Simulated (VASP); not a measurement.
Crystal: SrO.

```
Sr O
1.0
     0.00000    2.56500    2.56500
     2.56500    0.00000    2.56500
     2.56500    2.56500    0.00000
Sr O
1 1
Direct
  0.00000 0.00000 0.00000
  0.50000 0.50000 0.50000
```

| Quantity | Value |
| --- | --- |
| Program | VASP 6.6.1 |
| Task | relaxation of cell and atoms |
| Functional | LDA |
| Potentials or basis | VASP PAW LDA potentials, release 64 (Sr_sv, O) |
| Cutoff | 600 eV |
| k mesh | 8 × 8 × 8 |
| Occupations | gaussian, width 0.02 eV |
| Spin | no spin polarisation |

At the start: pressure -3.1 GPa; volume 16.88 Å³/atom.

Problem. Where does the relaxation end?

Solution. Over 3 steps the energy falls by 5.3 meV/atom and the volume is 16.34 Å³/atom (-3.1 %); space group Fm-3m (No. 225, to 0.1 Å) before and after.

Step by step:
```csv
step,energy change (eV),largest force (eV/Å),pressure (GPa),volume (Å³)
1,0.0000,0.0000,-3.09,33.75
2,-0.0080,0.0000,1.67,32.19
3,-0.0106,0.0000,0.00,32.69
```

Final structure:
```
CELL_PARAMETERS angstrom
0.00000 2.53780 2.53780
2.53780 0.00000 2.53780
2.53780 2.53780 0.00000
ATOMIC_POSITIONS crystal
Sr 0.00000 0.00000 0.00000
O 0.50000 0.50000 0.50000
```

Time and hardware: the LDA cell relaxation behind this (2 atoms in its input) took 89 s (wall time) on one MPI rank of Intel Xeon 8259CL. Command: `mpirun -np 1 vasp_std > vasp.out`. The host was shared with other jobs, which can slow a run.
